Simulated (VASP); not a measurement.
# KTaO3 (Pm-3m) in VASP: further runs

The runs below take KTaO3 through single point, with PBE, PBE-based global hybrid with 50 % exact exchange.

All numbers are computed with VASP 6.6.1; they aren't measurements. Logs are shortened: lines on timing, memory, paths and dates and some standing lists are left out, and cuts for length are marked.

## 1. The cell of the first run

Symmetry: Pm-3m, No. 221, cubic system. Conventional cell: a = 3.988 Å, b = 3.988 Å, c = 3.988 Å, α = 90.00°, β = 90.00°, γ = 90.00°. K (site symmetry m-3m) has 12 O at 2.82 Å and 8 Ta at 3.45 Å within 3.7 Å. Within 2.6 Å of Ta (site symmetry m-3m) lie 6 O at 1.99 Å. O (site symmetry 4/mmm) has 2 Ta at 1.99 Å within 2.6 Å.

## 2. Single point, PBE

Input file INCAR:

```
SYSTEM = KTaO3
PREC = Accurate
ENCUT = 600
EDIFF = 1E-6
ISMEAR = 0
SIGMA = 0.05
LREAL = .FALSE.
LASPH = .TRUE.
NELM = 120
ALGO = Normal
ISIF = 2
LWAVE = .FALSE.
LCHARG = .FALSE.
GGA = PE
NBANDS = 27
GGA_COMPAT = .FALSE.
```

Input file KPOINTS:

```
regular mesh
0
G
  6 6 6
  0 0 0
```

Input file POSCAR:

```
KTaO3
1.0
    3.9882991392      0.0000000000      0.0000000000
    0.0000000000      3.9882991392      0.0000000000
    0.0000000000      0.0000000000      3.9882991392
K Ta O
1 1 3
Direct
    0.0000000000      0.0000000000      0.0000000000
    0.5000000000      0.5000000000      0.5000000000
    0.0000000000      0.5000000000      0.5000000000
    0.5000000000      0.5000000000      0.0000000000
    0.5000000000      0.0000000000      0.5000000000
```

Potentials or basis: VASP PAW PBE potentials, release 64 (K_sv, Ta_pv, O).

The run is started by

```
$ cat potpaw_PBE.64/K_sv/POTCAR potpaw_PBE.64/Ta_pv/POTCAR potpaw_PBE.64/O/POTCAR > POTCAR
$ mpirun -np 1 vasp_std > vasp.out
```

OUTCAR:

```text
SYSTEM = KTaO3
   PREC = Accurate
   ENCUT = 600
   EDIFF = 1E-6
   ISMEAR = 0
   LREAL = .FALSE.
   LASPH = .TRUE.
   NELM = 120
   ISIF = 2
   GGA = PE

 ion  position               nearest neighbor table
   1  0.000  0.000  0.000-   3 2.82   4 2.82   5 2.82   3 2.82   5 2.82   3 2.82   4 2.82   3 2.82
                             4 2.82   5 2.82   5 2.82   4 2.82   2 3.45   2 3.45   2 3.45   2 3.45
   2  0.500  0.500  0.500-   3 1.99   4 1.99   5 1.99   4 1.99   5 1.99   3 1.99   1 3.45   1 3.45
                             1 3.45   1 3.45   1 3.45   1 3.45   1 3.45   1 3.45
   3  0.000  0.500  0.500-   2 1.99   2 1.99   1 2.82   1 2.82   1 2.82   1 2.82
   4  0.500  0.500  0.000-   2 1.99   2 1.99   1 2.82   1 2.82   1 2.82   1 2.82
   5  0.500  0.000  0.500-   2 1.99   2 1.99   1 2.82   1 2.82   1 2.82   1 2.82

  LATTYP: Found a simple cubic cell.
 ALAT       =     3.9882991392

  Lattice vectors:

 A1 = (   3.9882991392,   0.0000000000,   0.0000000000)
 A2 = (   0.0000000000,   3.9882991392,   0.0000000000)
 A3 = (   0.0000000000,   0.0000000000,   3.9882991392)

Analysis of symmetry for initial positions (statically):
=====================================================================
 Subroutine PRICEL returns:
 Original cell was already a primitive cell.

 Routine SETGRP: Setting up the symmetry group for a
 simple cubic supercell.

 Subroutine GETGRP returns: Found 48 space group operations
 (whereof 48 operations were pure point group operations)
 out of a pool of 48 trial point group operations.

The static configuration has the point symmetry O_h .

Analysis of symmetry for dynamics (positions and initial velocities):
=====================================================================
 Subroutine PRICEL returns:
 Original cell was already a primitive cell.

 Routine SETGRP: Setting up the symmetry group for a
 simple cubic supercell.

 Subroutine GETGRP returns: Found 48 space group operations
 (whereof 48 operations were pure point group operations)
 out of a pool of 48 trial point group operations.

The dynamic configuration has the point symmetry O_h .

 Subroutine INISYM returns: Found 48 space group operations
 (whereof 48 operations are pure point group operations),
 and found     1 'primitive' translations

----------------------------------------------------------------------------------------

                                     Primitive cell

  volume of cell :      63.4400
[... 91 lines left out ...]
   LREAL  =      F    real-space projection
   EDIFFG = 0.1E-04   stopping-criterion for IOM
   NSW    =      0    number of steps for IOM
   IBRION =     -1    ionic relax: 0-MD 1-quasi-New 2-CG
   NFREE  =      0    steps in history (QN), initial steepest desc. (CG)
   ISIF   =      2    stress and relaxation
   ISYM   =      2    0-nonsym 1-usesym 2-fastsym
   POTIM  = 0.5000    time-step for ionic-motion
   TEBEG  =    0.0;   TEEND  =   0.0 temperature during run
   PSTRESS=    0.0 pullay stress
   NELECT =      38.0000    total number of electrons
   NUPDOWN=      -1.0000    fix difference up-down
   EMIN   =  10.00;   EMAX   =-10.00  energy-range for DOS
   EFERMI =   0.00;   METHOD = LEGACY
   ISMEAR =     0;   SIGMA  =   0.05  broadening in eV -4-tet -1-fermi 0-gaus
   EFERMI_NEDOS =   21; number of points for ismear=-14 and -15
   IALGO  =     38    algorithm
   IMIX   =      4    mixing-type and parameters
     AMIX     =   0.40;   BMIX     =  1.00
     AMIX_MAG =   1.60;   BMIX_MAG =  1.00
  volume/ion in A,a.u.               =      12.69        85.62
  Fermi-wavevector in a.u.,A,eV,Ry     =   1.380008  2.607837 25.911240  1.904422
  Thomas-Fermi vector in A             =   2.504925
   LORBIT       =      0    0 simple, 1 ext, 2 COOP (PROOUT), +10 PAW based schemes
   GGA     = PE    functional components
   LHFCALC =     F    Hartree Fock is set to
   AEXX    =    0.0000 exact exchange contribution
   IVDW    =     0    specifies the selected vdW correction
   LEPSILON=     F    determine dielectric tensor
   LRPA    =     F    only Hartree local field effects (RPA)
 non-spin polarized calculation
 Gauss-broadening in eV      SIGMA  =   0.05
  energy-cutoff  :      600.00
  volume of cell :       63.44
 maximum number of plane-waves:      2176
 NGX is ok and might be reduce to    32

 number of electron      37.9999990 magnetization

 Free energy of the ion-electron system (eV)
  ---------------------------------------------------
  ext. energy  EPLUGINS =         0.00000000
  ---------------------------------------------------
  free energy    TOTEN  =       -41.03717438 eV

  energy without entropy =      -41.03717438  energy(sigma->0) =      -41.03717438

 E-fermi :   2.0387     XC(G=0): -10.8737

 val. band max:        1.8006907964   @ k =   0.5000   0.5000   0.5000
 cond. band min:       3.9768350240   @ k =   0.0000   0.0000   0.0000
 fundamental gap:      2.1761442275
 Fermi energy:         2.0386647402

 k-point     1 :       0.0000    0.0000    0.0000
  band No.  band energies     occupation
      1     -32.3237      2.00000
      2     -32.3237      2.00000
      3     -32.3237      2.00000
      4     -25.5208      2.00000
      5     -15.7511      2.00000
      6     -15.0442      2.00000
[... 589 lines left out ...]
     26      12.6633      0.00000
     27      13.9896      0.00000

------------------------ aborting loop because EDIFF is reached ----------------------------------------

  FORCE on cell =-STRESS in cart. coord.  units (eV):
  Direction    XX          YY          ZZ          XY          YZ          ZX
  --------------------------------------------------------------------------------------
  -------------------------------------------------------------------------------------
  Total        2.3373889      2.3373889      2.3373889      0.0000000     -0.0000000      0.0000000
  in kB       59.0307618     59.0307618     59.0307618      0.0000000     -0.0000000      0.0000000
  external PRESSURE =      59.0307618 kB  Pullay stress =       0.0000000 kB

 VOLUME and BASIS-vectors are now :
 -----------------------------------------------------------------------------
  energy-cutoff  :      600.00
  volume of cell :       63.44
      direct lattice vectors                 reciprocal lattice vectors
     3.988299139  0.000000000  0.000000000     0.250733449  0.000000000  0.000000000
     0.000000000  3.988299139  0.000000000     0.000000000  0.250733449  0.000000000
     0.000000000  0.000000000  3.988299139     0.000000000  0.000000000  0.250733449

 POSITION                                       TOTAL-FORCE (eV/Angst)
 -----------------------------------------------------------------------------------
      0.00000      0.00000      0.00000         0.000000      0.000000      0.000000
      1.99415      1.99415      1.99415         0.000000      0.000000      0.000000
      0.00000      1.99415      1.99415         0.000000      0.000000      0.000000
      1.99415      1.99415      0.00000         0.000000      0.000000      0.000000
      1.99415      0.00000      1.99415         0.000000      0.000000      0.000000
 -----------------------------------------------------------------------------------
    total drift:                                0.000000     -0.000000     -0.000000

  FREE ENERGIE OF THE ION-ELECTRON SYSTEM (eV)
  ---------------------------------------------------
  free  energy   TOTEN  =       -41.0371743803 eV

  energy  without entropy=      -41.0371743803  energy(sigma->0) =      -41.03717438
```

OSZICAR:

```text
N       E                     dE             d eps       ncg     rms          rms(c)
DAV:   1     0.342858536340E+03    0.34286E+03   -0.22991E+04  1080   0.160E+03
DAV:   2    -0.291515866099E+02   -0.37201E+03   -0.35905E+03  1249   0.423E+02
DAV:   3    -0.491044004569E+02   -0.19953E+02   -0.19852E+02  1418   0.939E+01
DAV:   4    -0.495928729548E+02   -0.48847E+00   -0.48781E+00  1808   0.122E+01
DAV:   5    -0.495961982024E+02   -0.33252E-02   -0.33249E-02  1358   0.935E-01    0.340E+01
DAV:   6    -0.412641848646E+02    0.83320E+01   -0.34373E+01  1288   0.397E+01    0.130E+01
DAV:   7    -0.411027967974E+02    0.16139E+00   -0.16730E+00  1401   0.845E+00    0.923E+00
DAV:   8    -0.410581661884E+02    0.44631E-01   -0.40378E-01  1282   0.532E+00    0.303E+00
DAV:   9    -0.410387670472E+02    0.19399E-01   -0.34813E-02  1322   0.148E+00    0.493E-01
DAV:  10    -0.410371746508E+02    0.15924E-02   -0.14659E-02  1446   0.776E-01    0.859E-02
DAV:  11    -0.410371419203E+02    0.32730E-04   -0.10388E-03  1452   0.201E-01    0.307E-02
DAV:  12    -0.410371693613E+02   -0.27441E-04   -0.45421E-05  1410   0.571E-02    0.108E-02
DAV:  13    -0.410371743626E+02   -0.50013E-05   -0.64614E-06  1372   0.199E-02    0.493E-03
DAV:  14    -0.410371743803E+02   -0.17712E-07   -0.97978E-07  1000   0.645E-03
   1 F= -.41037174E+02 E0= -.41037174E+02  d E =-.734856E-13
```

Wall time 32 s (1 thread of Intel Xeon 8481C, shared host); peak memory 0.2 GiB.

Results:

```yaml
Free_energy: -41.0372 eV
Pressure: 5.9 GPa
Band_gap_on_the_k_mesh: 2.18 eV (least direct gap 2.80 eV)
```

Levels at points of the mesh, in eV from the valence-band top:
| k point | band 17 | band 18 | band 19 | band 20 | band 21 | band 22 |
| --- | --- | --- | --- | --- | --- | --- |
| (0.00, 0.00, 0.00) | -0.62 | -0.62 | -0.62 | 2.18 | 2.18 | 2.18 |
| (0.50, 0.00, 0.00) | -1.51 | -0.85 | -0.85 | 2.33 | 5.02 | 5.02 |
| (0.50, 0.50, 0.00) | -1.43 | -1.43 | -0.04 | 5.06 | 5.06 | 6.34 |
| (0.50, 0.50, 0.50) | 0.00 | 0.00 | 0.00 | 6.48 | 6.48 | 6.48 |

Caveat: the cell stands under pressure; spin-orbit coupling is left out, which moves the levels of the heavy elements. A k mesh can miss the band edges.

## 3. Single point, PBE-based global hybrid with 50 % exact exchange

POSCAR is that of step 2.

Input file INCAR.step1:

```
SYSTEM = KTaO3
ALGO = Normal
EDIFF = 1E-5
ENCUT = 520
GGA = PE
ISIF = 2
ISMEAR = 0
LASPH = .TRUE.
LCHARG = .FALSE.
LREAL = .FALSE.
LWAVE = .TRUE.
NBANDS = 27
NELM = 100
PREC = Accurate
SIGMA = 0.05
```

Input file INCAR.step2:

```
SYSTEM = KTaO3
AEXX = 0.5
ALGO = Normal
EDIFF = 1E-7
ENCUT = 520
GGA = PE
ISIF = 2
ISMEAR = 0
ISTART = 1
LASPH = .TRUE.
LCHARG = .FALSE.
LHFCALC = .TRUE.
LREAL = .FALSE.
LWAVE = .FALSE.
NBANDS = 27
NELM = 100
PREC = Accurate
PRECFOCK = Fast
SIGMA = 0.05
```

Input file KPOINTS:

```
k-points
0
G
  4 4 4
  0 0 0
```

Potentials or basis: VASP PAW PBE potentials, release 64 (K_sv, Ta_pv, O).

The run is started by

```
$ cat potpaw_PBE.64/K_sv/POTCAR potpaw_PBE.64/Ta_pv/POTCAR potpaw_PBE.64/O/POTCAR > POTCAR
$ cp INCAR.step1 INCAR
$ mpirun -np 1 vasp_std > vasp.out
$ cp INCAR.step2 INCAR
$ mpirun -np 1 vasp_std > vasp.out
```

OUTCAR:

```text
SYSTEM = KTaO3
   AEXX = 0.5
   EDIFF = 1E-7
   ENCUT = 520
   GGA = PE
   ISIF = 2
   ISMEAR = 0
   ISTART = 1
   LASPH = .TRUE.
   LHFCALC = .TRUE.
   LREAL = .FALSE.
   NELM = 100
   PREC = Accurate
   PRECFOCK = Fast

 ion  position               nearest neighbor table
   1  0.000  0.000  0.000-   3 2.82   4 2.82   5 2.82   3 2.82   5 2.82   3 2.82   4 2.82   3 2.82
[... 498 lines left out ...]

  FORCE on cell =-STRESS in cart. coord.  units (eV):
  Direction    XX          YY          ZZ          XY          YZ          ZX
  --------------------------------------------------------------------------------------
  -------------------------------------------------------------------------------------
  Total       -2.3565072     -2.3565072     -2.3565072     -0.0000000     -0.0000000      0.0000000
  in kB      -59.5135954    -59.5135954    -59.5135954     -0.0000000     -0.0000000      0.0000000
  external PRESSURE =     -59.5135954 kB  Pullay stress =       0.0000000 kB

 VOLUME and BASIS-vectors are now :
 -----------------------------------------------------------------------------
  energy-cutoff  :      520.00
  volume of cell :       63.44
      direct lattice vectors                 reciprocal lattice vectors
     3.988299139  0.000000000  0.000000000     0.250733449  0.000000000  0.000000000
     0.000000000  3.988299139  0.000000000     0.000000000  0.250733449  0.000000000
     0.000000000  0.000000000  3.988299139     0.000000000  0.000000000  0.250733449

 POSITION                                       TOTAL-FORCE (eV/Angst)
 -----------------------------------------------------------------------------------
      0.00000      0.00000      0.00000         0.000000      0.000000      0.000000
      1.99415      1.99415      1.99415         0.000000      0.000000      0.000000
      0.00000      1.99415      1.99415         0.000000      0.000000      0.000000
      1.99415      1.99415      0.00000         0.000000      0.000000      0.000000
      1.99415      0.00000      1.99415         0.000000      0.000000      0.000000
 -----------------------------------------------------------------------------------
    total drift:                               -0.000000     -0.000000     -0.000000

  FREE ENERGIE OF THE ION-ELECTRON SYSTEM (eV)
  ---------------------------------------------------
  free  energy   TOTEN  =       -64.0587674354 eV

  energy  without entropy=      -64.0587674354  energy(sigma->0) =      -64.05876744
```

OUTCAR.step1:

```text
SYSTEM = KTaO3
   EDIFF = 1E-5
   ENCUT = 520
   GGA = PE
   ISIF = 2
[... 519 lines left out ...]
      1.99415      1.99415      1.99415         0.000000      0.000000      0.000000
      0.00000      1.99415      1.99415         0.000000      0.000000      0.000000
      1.99415      1.99415      0.00000         0.000000      0.000000      0.000000
      1.99415      0.00000      1.99415         0.000000      0.000000      0.000000
 -----------------------------------------------------------------------------------
    total drift:                                0.000000      0.000000     -0.000000

  FREE ENERGIE OF THE ION-ELECTRON SYSTEM (eV)
  ---------------------------------------------------
  free  energy   TOTEN  =       -41.0042998646 eV

  energy  without entropy=      -41.0042998646  energy(sigma->0) =      -41.00429986
```

OSZICAR.step1:

```text
N       E                     dE             d eps       ncg     rms          rms(c)
DAV:   1     0.326477626409E+03    0.32648E+03   -0.21160E+04   540   0.143E+03
DAV:   2    -0.319312438482E+02   -0.35841E+03   -0.34801E+03   648   0.403E+02
DAV:   3    -0.491746103112E+02   -0.17243E+02   -0.17174E+02   677   0.859E+01
DAV:   4    -0.495879241857E+02   -0.41331E+00   -0.41283E+00   896   0.114E+01
DAV:   5    -0.495898026070E+02   -0.18784E-02   -0.18783E-02   679   0.798E-01    0.340E+01
DAV:   6    -0.412007646810E+02    0.83890E+01   -0.34830E+01   671   0.396E+01    0.130E+01
DAV:   7    -0.410722506586E+02    0.12851E+00   -0.19483E+00   675   0.847E+00    0.931E+00
DAV:   8    -0.410275195250E+02    0.44731E-01   -0.41349E-01   620   0.542E+00    0.329E+00
DAV:   9    -0.410061785454E+02    0.21341E-01   -0.37119E-02   662   0.154E+00    0.588E-01
DAV:  10    -0.410043151458E+02    0.18634E-02   -0.14922E-02   702   0.786E-01    0.982E-02
DAV:  11    -0.410042684984E+02    0.46647E-04   -0.10589E-03   708   0.207E-01    0.318E-02
DAV:  12    -0.410042954932E+02   -0.26995E-04   -0.51389E-05   652   0.612E-02    0.962E-03
DAV:  13    -0.410042998646E+02   -0.43714E-05   -0.62026E-06   451   0.202E-02
   1 F= -.41004300E+02 E0= -.41004300E+02  d E =-.216472E-13
```

Run time: 30 min. Hardware: 1 thread of Intel Xeon 8481C, shared host; peak memory 0.19 GiB.

Results:

```yaml
Free_energy: -64.0588 eV
Pressure: -6.0 GPa
Band_gap_on_the_k_mesh: 6.54 eV (least direct gap 7.20 eV)
```

Caveat: the cell stands under tension; the PAW data sets were made with another functional, which shifts forces and pressure a little; spin-orbit coupling is left out, which moves the levels of the heavy elements. A k mesh can miss the band edges.
